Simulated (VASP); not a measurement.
# Pa (C2/m) in VASP: a series of runs

The runs below take Pa through single point, with LDA.

Everything below comes from runs of VASP 6.6.1. Logs are shortened: lines on timing, memory, paths and dates and some standing lists are left out, and cuts for length are marked.

**1. The cell of the first run**

Symmetry: C2/m, No. 12, monoclinic system. Conventional cell: a = 3.199 Å, b = 5.588 Å, c = 3.212 Å, α = 90.00°, β = 119.68°, γ = 90.00°. Pa (site symmetry 2/m) has 14 Pa at 3.20 to 3.95 Å within 4.2 Å.

**2. Single point, LDA**

INCAR reads:

```
SYSTEM = Pa
PREC = Accurate
ENCUT = 520
EDIFF = 1E-6
ISMEAR = -1
SIGMA = 0.1
LREAL = .False.
LASPH = .True.
NELM = 60
ALGO = Fast
ISIF = 2
LWAVE = .False.
LCHARG = .True.
GGA = CA
LELF = .True.
LVHAR = .True.
NBANDS = 12
```

KPOINTS reads:

```
regular mesh
0
Gamma
  21 21 18
  0 0 0
```

POSCAR reads:

```
Pa
1.0
   -1.9737399432      1.9775686401      1.5994161226
    1.9775686401     -1.9737399432      1.5994161226
    1.9712590813      1.9712590813     -1.5947750987
Pa
1
Direct
    0.0000000000      0.0000000000      0.0000000000
```

Potentials or basis: VASP PAW LDA potentials, release 64 (Pa).

Run with:

```bash
$ cat potpaw_LDA.64/Pa/POTCAR > POTCAR
$ mpirun -np 1 vasp_std > vasp.out
```

OUTCAR:

```text
SYSTEM = Pa
   PREC = Accurate
   ENCUT = 520
   EDIFF = 1E-6
   ISMEAR = -1
   LREAL = .False.
   LASPH = .True.
   NELM = 60
   ISIF = 2
   GGA = CA

 ion  position               nearest neighbor table
   1  0.000  0.000  0.000-

  LATTYP: Found a base centered monoclinic cell.
 ALAT       =     3.1988368278
 B/A-ratio  =     1.7468831605
 C/A-ratio  =     1.0040219552
 COS(beta)  =    -0.4950813624

  Lattice vectors:

 A1 = (  -1.9737399432,   1.9775686401,   1.5994161226)
 A2 = (   1.9775686401,  -1.9737399432,   1.5994161226)
 A3 = (   1.9712590813,   1.9712590813,  -1.5947750987)

Analysis of symmetry for initial positions (statically):
=====================================================================
 Subroutine PRICEL returns:
 Original cell was already a primitive cell.

 Routine SETGRP: Setting up the symmetry group for a
 base centered monoclinic supercell.

 Subroutine GETGRP returns: Found  4 space group operations
 (whereof  4 operations were pure point group operations)
 out of a pool of  4 trial point group operations.

The static configuration has the point symmetry C_2h.

Analysis of symmetry for dynamics (positions and initial velocities):
=====================================================================
 Subroutine PRICEL returns:
 Original cell was already a primitive cell.

 Routine SETGRP: Setting up the symmetry group for a
 base centered monoclinic supercell.

 Subroutine GETGRP returns: Found  4 space group operations
 (whereof  4 operations were pure point group operations)
 out of a pool of  4 trial point group operations.

The dynamic configuration has the point symmetry C_2h.

 Subroutine INISYM returns: Found  4 space group operations
 (whereof  4 operations are pure point group operations),
 and found     1 'primitive' translations

----------------------------------------------------------------------------------------

                                     Primitive cell

  volume of cell :      24.9400

  direct lattice vectors                    reciprocal lattice vectors
    -1.973739943  1.977568640  1.599416123    -0.000208189  0.252872525  0.312311665
     1.977568640 -1.973739943  1.599416123     0.252872525 -0.000208189  0.312311665
     1.971259081  1.971259081 -1.594775099     0.253399625  0.253399625 -0.000606590

  length of vectors
     3.219403520  3.219403520  3.211702406     0.401849640  0.401849640  0.358361700

  position of ions in fractional coordinates (direct lattice)
[... 85 lines left out ...]
   POTIM  = 0.5000    time-step for ionic-motion
   TEBEG  =    0.0;   TEEND  =   0.0 temperature during run
   PSTRESS=    0.0 pullay stress
   NELECT =      13.0000    total number of electrons
   NUPDOWN=      -1.0000    fix difference up-down
   EMIN   =  10.00;   EMAX   =-10.00  energy-range for DOS
   EFERMI =   0.00;   METHOD = LEGACY
   ISMEAR =    -1;   SIGMA  =   0.10  broadening in eV -4-tet -1-fermi 0-gaus
   EFERMI_NEDOS =   21; number of points for ismear=-14 and -15
   IALGO  =     68    algorithm
   IMIX   =      4    mixing-type and parameters
     AMIX     =   0.40;   BMIX     =  1.00
     AMIX_MAG =   1.60;   BMIX_MAG =  1.00
  volume/ion in A,a.u.               =      24.94       168.30
  Fermi-wavevector in a.u.,A,eV,Ry     =   1.317520  2.489751 23.617786  1.735858
  Thomas-Fermi vector in A             =   2.447555
   LORBIT       =      0    0 simple, 1 ext, 2 COOP (PROOUT), +10 PAW based schemes
   GGA     = CA    functional components
   LHFCALC =     F    Hartree Fock is set to
   AEXX    =    0.0000 exact exchange contribution
   IVDW    =     0    specifies the selected vdW correction
   LEPSILON=     F    determine dielectric tensor
   LRPA    =     F    only Hartree local field effects (RPA)
 non-spin polarized calculation
 RMM-DIIS sequential band-by-band and
  energy-cutoff  :      520.00
  volume of cell :       24.94
 maximum number of plane-waves:       706
   NGX = 11   NGY = 11   NGZ = 11

 number of electron      12.9999999 magnetization

 Free energy of the ion-electron system (eV)
  ---------------------------------------------------
  ext. energy  EPLUGINS =         0.00000000
  ---------------------------------------------------
  free energy    TOTEN  =       -10.56031396 eV

  energy without entropy =      -10.47723559  energy(sigma->0) =      -10.51877478

 E-fermi :  12.5614     XC(G=0): -12.2882

 val. band max:       12.5608552522   @ k =  -0.0476   0.4762   0.3333
 cond. band min:      12.5615091892   @ k =  -0.2857   0.1905   0.3333
 fundamental gap:      0.0006539370
 Fermi energy:        12.5613875268

 k-point     1 :       0.0000    0.0000    0.0000
  band No.  band energies     occupation
      1     -29.2241      2.00000
      2      -3.9093      2.00000
      3      -3.8966      2.00000
      4      -3.3647      2.00000
      5       8.0059      2.00000
      6      12.2220      1.93503
      7      12.2267      1.93202
      8      12.3173      1.83982
      9      13.2236      0.00266
     10      14.3854      0.00000
     11      14.3893      0.00000
     12      15.1526      0.00000
[... 331 lines left out ...]
 k-point    24 :      -0.3810    0.0476    0.0000
  band No.  band energies     occupation
      1     -28.7547      2.00000
      2      -6.9485      2.00000
      3      -4.9159      2.00000
      4      -4.2347      2.00000
      5       9.5887      2.00000
      6      10.9760      2.00000
      7      12.8447      0.11107
      8      13.3387      0.00084
      9      13.5532      0.00010
     10      14.0265      0.00000
     11      14.5041      0.00000
     12      14.7207      0.00000

 [... further k-points ...]

------------------------ aborting loop because EDIFF is reached ----------------------------------------

  FORCE on cell =-STRESS in cart. coord.  units (eV):
  Direction    XX          YY          ZZ          XY          YZ          ZX
  --------------------------------------------------------------------------------------
  -------------------------------------------------------------------------------------
  Total       -1.2726530     -1.2726530     -1.3428915      0.0083508     -0.0252194     -0.0252194
  in kB      -81.7568506    -81.7568506    -86.2690587      0.5364676     -1.6201241     -1.6201257
  external PRESSURE =     -83.2609199 kB  Pullay stress =       0.0000000 kB

 VOLUME and BASIS-vectors are now :
 -----------------------------------------------------------------------------
  energy-cutoff  :      520.00
  volume of cell :       24.94
      direct lattice vectors                 reciprocal lattice vectors
    -1.973739943  1.977568640  1.599416123    -0.000208189  0.252872525  0.312311665
     1.977568640 -1.973739943  1.599416123     0.252872525 -0.000208189  0.312311665
     1.971259081  1.971259081 -1.594775099     0.253399625  0.253399625 -0.000606590

 POSITION                                       TOTAL-FORCE (eV/Angst)
 -----------------------------------------------------------------------------------
      0.00000      0.00000      0.00000         0.000000      0.000000      0.000000
 -----------------------------------------------------------------------------------
    total drift:                               -0.000000      0.000000      0.000000

  FREE ENERGIE OF THE ION-ELECTRON SYSTEM (eV)
  ---------------------------------------------------
  free  energy   TOTEN  =       -10.5603139590 eV

  energy  without entropy=      -10.4772355945  energy(sigma->0) =      -10.51877478
```

Run time: 10 min. Hardware: 1 thread of AMD EPYC 9R45 (Zen 5), shared host; peak memory 0.8 GiB.

What came out:

```yaml
Free_energy: -10.5603 eV
Pressure: -8.3 GPa
Band_gap_on_the_k_mesh: zero (an odd number of electrons rules out a gap without spin polarisation)
```

Caveat: the cell stands under tension; spin-orbit coupling is left out, which moves the levels of the heavy elements.

**3. Single point, LDA**

INCAR reads:

```
SYSTEM = Pa
ALGO     = Fast           ! electronic algorithm
EDIFF    = 1E-6           ! SCF threshold, eV
ENCUT    = 520            ! plane-wave cutoff, eV
GGA      = CA             ! functional
ISIF     = 2              ! what is computed and relaxed
ISMEAR   = -1             ! smearing method
LASPH    = .TRUE.         ! aspherical terms in the spheres
LCHARG   = .FALSE.        ! write CHGCAR
LREAL    = .FALSE.        ! projectors in reciprocal space
LWAVE    = .FALSE.        ! write WAVECAR
NBANDS   = 12             ! bands
NELM     = 60             ! most SCF steps
PREC     = Accurate       ! precision mode
SIGMA    = 0.1            ! smearing width, eV
```

KPOINTS reads:

```
k-points
0
G
  5 5 4
  0 0 0
```

POSCAR is that of step 2.

Potentials or basis: VASP PAW LDA potentials, release 64 (Pa).

Run with:

```bash
$ cat potpaw_LDA.64/Pa/POTCAR > POTCAR
$ mpirun -np 1 vasp_std > vasp.out
```

Wall time 15 s (1 thread of AMD EPYC 9R45 (Zen 5), shared host); peak memory 0.11 GiB.

The run converged. Its results:

- Free energy: -10.4395 eV
- Pressure: -4.8 GPa
- Band gap on the k mesh: zero (an odd number of electrons rules out a gap without spin polarisation)

Stress tensor (GPa, compression positive):
```
-7.15 -4.29 -0.04
-4.29 -7.15 -0.04
-0.04 -0.04 -0.21
```

Levels at points of the mesh, in eV from the Fermi level:
| k point | band 3 | band 4 | band 5 | band 6 | band 7 | band 8 | band 9 | band 10 |
| --- | --- | --- | --- | --- | --- | --- | --- | --- |
| (0.00, 0.00, 0.00) | -16.37 | -15.81 | -4.48 | -0.29 | -0.20 | -0.18 | 0.73 | 1.88 |
| (0.00, 0.00, 0.50) | -16.62 | -16.10 | -2.85 | -0.33 | 0.26 | 1.21 | 1.60 | 1.91 |

Caveat: the k points lie up to 0.56 Å⁻¹ apart, too coarse for converged energies and pressures of a metal; spin-orbit coupling is left out, which moves the levels of the heavy elements.

The gap in the log of VASP goes by the Fermi energy; the results here count the filled bands.